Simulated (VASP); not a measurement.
# CuCl3 (Pm-3m) in VASP: further runs

The runs below take CuCl3 through single point, with PBE+U.

Everything below comes from runs of VASP 6.6.1. Logs are shortened: lines on timing, memory, paths and dates and some standing lists are left out, and cuts for length are marked.

## (1) The cell of the first run

Symmetry: Pm-3m, No. 221, cubic system. The conventional cell has a = 4.731 Å, b = 4.731 Å, c = 4.731 Å, α = 90.00°, β = 90.00°, γ = 90.00°. Cu (site symmetry m-3m) has 6 Cl at 2.37 Å within 3.1 Å. Cl (site symmetry 4/mmm) has 2 Cu at 2.37 Å within 3.1 Å.

## (2) Single point, PBE+U, collinear spin, ferromagnetic start

INCAR reads:

```
PREC = Accurate ; ENCUT = 520
EDIFF = 1E-6 ; ISMEAR = 0
SIGMA = 0.05 ; LREAL = F
LASPH = T ; NELM = 150
ALGO = Normal ; ISIF = 2
LWAVE = F ; LCHARG = F
ISPIN = 2 ; MAGMOM = 2 0 0 0
LORBIT = 11 ; LMAXMIX = 4
LDAU = T ; LDAUTYPE = 2
LDAUL = 2 -1 ; LDAUU = 6 0
LDAUJ = 0 0 ; LDAUPRINT = 1
GGA = PE ; NBANDS = 28
```

KPOINTS reads:

```
Automatic mesh
0
Gamma
  4 4 4
```

POSCAR reads:

```
CuCl3
1.0
    4.7311267300      0.0000000000      0.0000000000
    0.0000000000      4.7311267300      0.0000000000
    0.0000000000      0.0000000000      4.7311267300
Cu Cl
1 3
Direct
    0.0000000000      0.0000000000      0.0000000000
    0.5000000000      0.0000000000      0.0000000000
    0.0000000000      0.0000000000      0.5000000000
    0.0000000000      0.5000000000      0.0000000000
```

Potentials or basis: VASP PAW PBE potentials, release 64 (Cu, Cl).

Command:

```
$ cat potpaw_PBE.64/Cu/POTCAR potpaw_PBE.64/Cl/POTCAR > POTCAR
$ mpirun -np 1 vasp_std > vasp.out
```

OUTCAR:

```text
PREC = Accurate
   ENCUT = 520
   EDIFF = 1E-6
   ISMEAR = 0
   LREAL = F
   LASPH = T
   NELM = 150
   ISIF = 2
   ISPIN = 2
   LORBIT = 11
   GGA = PE

 ion  position               nearest neighbor table
   1  0.000  0.000  0.000-   2 2.37   3 2.37   4 2.37   3 2.37   4 2.37   2 2.37
   2  0.500  0.000  0.000-   1 2.37   1 2.37
   3  0.000  0.000  0.500-   1 2.37   1 2.37
   4  0.000  0.500  0.000-   1 2.37   1 2.37

  LATTYP: Found a simple cubic cell.
 ALAT       =     4.7311267300

  Lattice vectors:

 A1 = (   4.7311267300,   0.0000000000,   0.0000000000)
 A2 = (   0.0000000000,   4.7311267300,   0.0000000000)
 A3 = (   0.0000000000,   0.0000000000,   4.7311267300)

Analysis of symmetry for initial positions (statically):
=====================================================================
 Subroutine PRICEL returns:
 Original cell was already a primitive cell.

 Routine SETGRP: Setting up the symmetry group for a
 simple cubic supercell.

 Subroutine GETGRP returns: Found 48 space group operations
 (whereof 48 operations were pure point group operations)
 out of a pool of 48 trial point group operations.

The static configuration has the point symmetry O_h .

Analysis of symmetry for dynamics (positions and initial velocities):
=====================================================================
 Subroutine PRICEL returns:
 Original cell was already a primitive cell.

 Routine SETGRP: Setting up the symmetry group for a
 simple cubic supercell.

 Subroutine GETGRP returns: Found 48 space group operations
 (whereof 48 operations were pure point group operations)
 out of a pool of 48 trial point group operations.

The dynamic configuration has the point symmetry O_h .

Analysis of structural, dynamic, and magnetic symmetry:
=====================================================================
 Subroutine PRICEL returns:
 Original cell was already a primitive cell.

 Routine SETGRP: Setting up the symmetry group for a
 simple cubic supercell.

 Subroutine GETGRP returns: Found 48 space group operations
 (whereof 48 operations were pure point group operations)
 out of a pool of 48 trial point group operations.

The overall configuration has the point symmetry O_h .

 Subroutine INISYM returns: Found 48 space group operations
 (whereof 48 operations are pure point group operations),
 and found     1 'primitive' translations

----------------------------------------------------------------------------------------

                                     Primitive cell

  volume of cell :     105.8995

  direct lattice vectors                    reciprocal lattice vectors
     4.731126730  0.000000000  0.000000000     0.211366141  0.000000000  0.000000000
     0.000000000  4.731126730  0.000000000     0.000000000  0.211366141  0.000000000
     0.000000000  0.000000000  4.731126730     0.000000000  0.000000000  0.211366141

  length of vectors
     4.731126730  4.731126730  4.731126730     0.211366141  0.211366141  0.211366141

  position of ions in fractional coordinates (direct lattice)
     0.000000000  0.000000000  0.000000000
     0.500000000  0.000000000  0.000000000
     0.000000000  0.000000000  0.500000000
     0.000000000  0.500000000  0.000000000

  ion indices of the primitive-cell ions
   primitive index   ion index
                 1           1
                 2           2
                 3           3
                 4           4

----------------------------------------------------------------------------------------

[... 69 lines left out ...]
   ISMEAR =     0;   SIGMA  =   0.05  broadening in eV -4-tet -1-fermi 0-gaus
   EFERMI_NEDOS =   21; number of points for ismear=-14 and -15
   IALGO  =     38    algorithm
   IMIX   =      4    mixing-type and parameters
     AMIX     =   0.40;   BMIX     =  1.00
     AMIX_MAG =   1.60;   BMIX_MAG =  1.00
  volume/ion in A,a.u.               =      26.47       178.66
  Fermi-wavevector in a.u.,A,eV,Ry     =   1.098568  2.075992 16.420211  1.206851
  Thomas-Fermi vector in A             =   2.234948
   LORBIT       =     11    0 simple, 1 ext, 2 COOP (PROOUT), +10 PAW based schemes
 LDA+U is selected, type is set to LDAUTYPE =  2
   angular momentum for each species LDAUL =     2   -1
   U (eV)           for each species LDAUU =   6.0  0.0
   J (eV)           for each species LDAUJ =   0.0  0.0
   GGA     = PE    functional components
   LHFCALC =     F    Hartree Fock is set to
   AEXX    =    0.0000 exact exchange contribution
   IVDW    =     0    specifies the selected vdW correction
   LEPSILON=     F    determine dielectric tensor
   LRPA    =     F    only Hartree local field effects (RPA)
 spin polarized calculation
 Gauss-broadening in eV      SIGMA  =   0.05
  energy-cutoff  :      520.00
  volume of cell :      105.90
 maximum number of plane-waves:      2897
 NGX is ok and might be reduce to    36
   NGX = 17   NGY = 17   NGZ = 17

atom =   1  type =  1  l = 2

 onsite density matrix

spin component  1

  0.9704 -0.0000 -0.0000  0.0000  0.0000
 -0.0000  0.9704  0.0000 -0.0000  0.0000
 -0.0000  0.0000  0.9657  0.0000  0.0000
  0.0000 -0.0000  0.0000  0.9704 -0.0000
  0.0000  0.0000  0.0000 -0.0000  0.9657

spin component  2

  0.9695  0.0000 -0.0000 -0.0000 -0.0000
  0.0000  0.9695 -0.0000  0.0000 -0.0000
 -0.0000 -0.0000  0.7647 -0.0000  0.0000
 -0.0000  0.0000 -0.0000  0.9695  0.0000
 -0.0000 -0.0000  0.0000  0.0000  0.7647

 occupancies and eigenvectors

  o =  0.7647  v =  0.0000  0.0000  0.0000  0.0000  0.0000  0.0000  0.0000 -1.0000 -0.0000 -0.0019      0.0000  0.0000  0.0000  0.0000  0.0000  0.0000  0.0000  0.0000  0.0000  0.0000
  o =  0.7647  v =  0.0000  0.0000  0.0000  0.0000  0.0000  0.0000 -0.0000  0.0019 -0.0000 -1.0000      0.0000  0.0000  0.0000  0.0000  0.0000  0.0000  0.0000  0.0000  0.0000  0.0000
  o =  0.9657  v =  0.0000  0.0000 -0.0018 -0.0000  1.0000  0.0000  0.0000  0.0000  0.0000  0.0000      0.0000  0.0000  0.0000  0.0000  0.0000  0.0000  0.0000  0.0000  0.0000  0.0000
  o =  0.9657  v =  0.0000  0.0000 -1.0000 -0.0000 -0.0018  0.0000  0.0000  0.0000  0.0000  0.0000      0.0000  0.0000  0.0000  0.0000  0.0000  0.0000  0.0000  0.0000  0.0000  0.0000
  o =  0.9695  v =  0.0000  0.0000  0.0000  0.0000  0.0000  1.0000  0.0000  0.0000  0.0000  0.0000      0.0000  0.0000  0.0000  0.0000  0.0000  0.0000  0.0000  0.0000  0.0000  0.0000
  o =  0.9695  v =  0.0000  0.0000  0.0000  0.0000  0.0000  0.0000  0.7991  0.0000  0.6012 -0.0000      0.0000  0.0000  0.0000  0.0000  0.0000  0.0000  0.0000  0.0000  0.0000  0.0000
  o =  0.9695  v =  0.0000  0.0000  0.0000  0.0000  0.0000  0.0000 -0.6012 -0.0000  0.7991  0.0000      0.0000  0.0000  0.0000  0.0000  0.0000  0.0000  0.0000  0.0000  0.0000  0.0000
  o =  0.9704  v =  0.0000 -0.2466 -0.0000 -0.9691 -0.0000  0.0000  0.0000  0.0000  0.0000  0.0000      0.0000  0.0000  0.0000  0.0000  0.0000  0.0000  0.0000  0.0000  0.0000  0.0000
  o =  0.9704  v =  1.0000  0.0000  0.0000  0.0000  0.0000  0.0000  0.0000  0.0000  0.0000  0.0000      0.0000  0.0000  0.0000  0.0000  0.0000  0.0000  0.0000  0.0000  0.0000  0.0000
  o =  0.9704  v =  0.0000 -0.9691 -0.0000  0.2466  0.0000  0.0000  0.0000  0.0000  0.0000  0.0000      0.0000  0.0000  0.0000  0.0000  0.0000  0.0000  0.0000  0.0000  0.0000  0.0000

 number of electron      32.0000015 magnetization       1.2820339

 Free energy of the ion-electron system (eV)
  ---------------------------------------------------
  ext. energy  EPLUGINS =         0.00000000
  ---------------------------------------------------
  free energy    TOTEN  =        -7.70969431 eV

  energy without entropy =       -7.70599879  energy(sigma->0) =       -7.70784655

 E-fermi :  -0.7904     XC(G=0):  -7.9060

 val. band max:       -0.8291326573   @ k =   0.5000   0.2500   0.0000
 cond. band min:      -0.7557184867   @ k =   0.5000   0.2500   0.2500
 fundamental gap:      0.0734141705
 Fermi energy:        -0.7903671393

 spin component 1

 k-point     1 :       0.0000    0.0000    0.0000
  band No.  band energies     occupation
      1     -15.2299      1.00000
      2     -14.1403      1.00000
      3     -14.1403      1.00000
      4      -4.4458      1.00000
      5      -4.4458      1.00000
      6      -4.4443      1.00000
[... 299 lines left out ...]
     27      12.2522      0.00000
     28      12.3474      0.00000
 Fermi energy:        -0.7903671393

 spin component 2

 k-point     1 :       0.0000    0.0000    0.0000
  band No.  band energies     occupation
      1     -14.9393      1.00000
      2     -13.7927      1.00000
      3     -13.7927      1.00000
      4      -4.1956      1.00000
      5      -4.1956      1.00000
      6      -4.1956      1.00000
[... 299 lines left out ...]
     27      12.4680      0.00000
     28      12.4698      0.00000

------------------------ aborting loop because EDIFF is reached ----------------------------------------

  FORCE on cell =-STRESS in cart. coord.  units (eV):
  Direction    XX          YY          ZZ          XY          YZ          ZX
  --------------------------------------------------------------------------------------
  -------------------------------------------------------------------------------------
  Total       -0.2066870     -0.2066870     -0.2066870      0.0000000     -0.0000000      0.0000000
  in kB       -3.1270149     -3.1270149     -3.1270149      0.0000000     -0.0000000      0.0000000
  external PRESSURE =      -3.1270149 kB  Pullay stress =       0.0000000 kB

 VOLUME and BASIS-vectors are now :
 -----------------------------------------------------------------------------
  energy-cutoff  :      520.00
  volume of cell :      105.90
      direct lattice vectors                 reciprocal lattice vectors
     4.731126730  0.000000000  0.000000000     0.211366141  0.000000000  0.000000000
     0.000000000  4.731126730  0.000000000     0.000000000  0.211366141  0.000000000
     0.000000000  0.000000000  4.731126730     0.000000000  0.000000000  0.211366141

 POSITION                                       TOTAL-FORCE (eV/Angst)
 -----------------------------------------------------------------------------------
      0.00000      0.00000      0.00000         0.000000      0.000000      0.000000
      2.36556      0.00000      0.00000         0.000000      0.000000      0.000000
      0.00000      0.00000      2.36556         0.000000      0.000000      0.000000
      0.00000      2.36556      0.00000         0.000000      0.000000      0.000000
 -----------------------------------------------------------------------------------
    total drift:                               -0.000000     -0.000000     -0.000000

  FREE ENERGIE OF THE ION-ELECTRON SYSTEM (eV)
  ---------------------------------------------------
  free  energy   TOTEN  =        -7.7096943118 eV

  energy  without entropy=       -7.7059987898  energy(sigma->0) =       -7.70784655

 total charge

# of ion       s       p       d       tot
------------------------------------------
    1        0.307   0.302   9.260   9.869
    2        1.613   3.417   0.000   5.030
    3        1.613   3.417   0.000   5.030
    4        1.613   3.417   0.000   5.030
--------------------------------------------------
tot          5.145  10.554   9.260  24.960

 magnetization (x)

# of ion       s       p       d       tot
------------------------------------------
    1       -0.003   0.016   0.406   0.418
    2        0.006   0.230   0.000   0.237
    3        0.006   0.230   0.000   0.237
    4        0.006   0.230   0.000   0.237
--------------------------------------------------
tot          0.016   0.707   0.406   1.128
```

Run time: 50 s. Hardware: 1 thread of AMD EPYC 7R13 (Zen 3), shared host; peak memory 0.22 GiB.

What came out:

| Item | Value |
| --- | --- |
| Free energy | -7.7097 eV |
| Pressure | -0.3 GPa |
| Net moment | 1.28 μB per cell |
| Site moments | Cu +0.42; Cl +0.24 μB |
| Valence electrons inside the program's atomic spheres | Cu 9.87; Cl 5.03 |

Levels at points of the mesh, in eV from the Fermi level:
Spin up:
```csv
k point,band 13,band 14,band 15,band 16,band 17,band 18,band 19,band 20,band 21,band 22
"(0.00, 0.00, 0.00)",-0.77,-0.77,-0.51,-0.51,-0.51,3.79,6.87,10.01,10.01,10.01
"(0.50, 0.00, 0.00)",-0.97,-0.89,-0.89,-0.61,-0.61,6.60,8.89,8.98,10.48,10.52
"(0.50, 0.50, 0.00)",-1.31,-0.86,-0.86,0.09,0.50,8.85,9.04,9.04,9.45,10.60
"(0.50, 0.50, 0.50)",0.09,0.09,0.09,0.52,0.52,7.67,7.96,7.96,7.96,11.61
```
Spin down:
| k point | band 13 | band 14 | band 15 | band 16 | band 17 | band 18 |
| --- | --- | --- | --- | --- | --- | --- |
| (0.00, 0.00, 0.00) | -0.54 | -0.54 | -0.22 | -0.22 | -0.22 | 3.89 |
| (0.50, 0.00, 0.00) | -0.65 | -0.65 | -0.50 | -0.34 | -0.34 | 6.87 |
| (0.50, 0.50, 0.00) | -1.10 | -0.63 | -0.63 | 0.33 | 1.52 | 9.13 |
| (0.50, 0.50, 0.50) | 0.34 | 0.34 | 0.34 | 1.53 | 1.53 | 7.73 |

Eigenvalues of the final occupation matrices:
```tsv
site	spin	trace	eigenvalues
site 1 d	1	4.84	0.97 0.97 0.97 0.97 0.97
site 1 d	2	4.44	0.76 0.76 0.97 0.97 0.97
```

Caveat: a cell with one magnetic atom can't hold antiferromagnetic order, which such compounds often take.

## (3) Single point, PBE+U, collinear spin, ferromagnetic start

INCAR reads:

```
SYSTEM = CuCl3
ALGO = Normal ; EDIFF = 1E-6
ENCUT = 520 ; GGA = PE
ISIF = 2 ; ISMEAR = 0
ISPIN = 2 ; LASPH = .True.
LCHARG = .True. ; LDAU = .True.
LDAUJ = 0 0 ; LDAUL = 2 -1
LDAUPRINT = 1 ; LDAUTYPE = 2
LDAUU = 6 0 ; LELF = .True.
LMAXMIX = 4 ; LORBIT = 11
LREAL = .False. ; LVHAR = .True.
LWAVE = .False. ; MAGMOM = -0.13 -0.16 -0.16 -0.16
NBANDS = 28 ; NELM = 150
PREC = Accurate ; SIGMA = 0.05
```

KPOINTS reads:

```
k-points
0
Gamma
  4 4 4
  0 0 0
```

POSCAR is that of step 2.

Potentials or basis: VASP PAW PBE potentials, release 64 (Cu, Cl).

Command:

```
$ cat potpaw_PBE.64/Cu/POTCAR potpaw_PBE.64/Cl/POTCAR > POTCAR
$ mpirun -np 1 vasp_std > vasp.out
```

It took 79 s on 1 thread of AMD EPYC 7R13 (Zen 3), shared host; peak memory 0.22 GiB.

It converged, with:

```yaml
Free_energy: -7.7097 eV
Pressure: -0.4 GPa
Net_moment: -1.28 μB per cell
Site_moments: Cu -0.42; Cl -0.24 μB
Valence_electrons_inside_the_program's_atomic_spheres: Cu 9.87; Cl 5.03
```

Levels at points of the mesh, in eV from the Fermi level:
Spin up:
```tsv
k point	band 11	band 12	band 13	band 14	band 15	band 16	band 17	band 18	band 19	band 20
(0.00, 0.00, 0.00)	-1.79	-0.54	-0.54	-0.54	-0.22	-0.22	-0.22	3.89	6.95	10.10
(0.50, 0.00, 0.00)	-1.47	-0.74	-0.65	-0.65	-0.50	-0.34	-0.34	6.87	8.98	9.07
(0.50, 0.50, 0.00)	-1.33	-1.10	-1.10	-0.63	-0.63	0.33	1.52	9.13	9.14	9.14
(0.50, 0.50, 0.50)	-1.50	-1.50	0.34	0.34	0.34	1.53	1.53	7.73	8.06	8.06
```
Spin down:
```tsv
k point	band 15	band 16	band 17	band 18	band 19	band 20
(0.00, 0.00, 0.00)	-0.51	-0.51	-0.51	3.79	6.87	10.01
(0.50, 0.00, 0.00)	-0.89	-0.61	-0.61	6.60	8.89	8.98
(0.50, 0.50, 0.00)	-0.86	0.09	0.50	8.85	9.04	9.04
(0.50, 0.50, 0.50)	0.09	0.51	0.51	7.67	7.96	7.96
```

Eigenvalues of the final occupation matrices:
| site | spin | trace | eigenvalues |
| --- | --- | --- | --- |
| site 1 d | 1 | 4.44 | 0.76 0.76 0.97 0.97 0.97 |
| site 1 d | 2 | 4.84 | 0.97 0.97 0.97 0.97 0.97 |

Caveat: a cell with one magnetic atom can't hold antiferromagnetic order, which such compounds often take. The state reached can hang on the start; a lower one may exist.
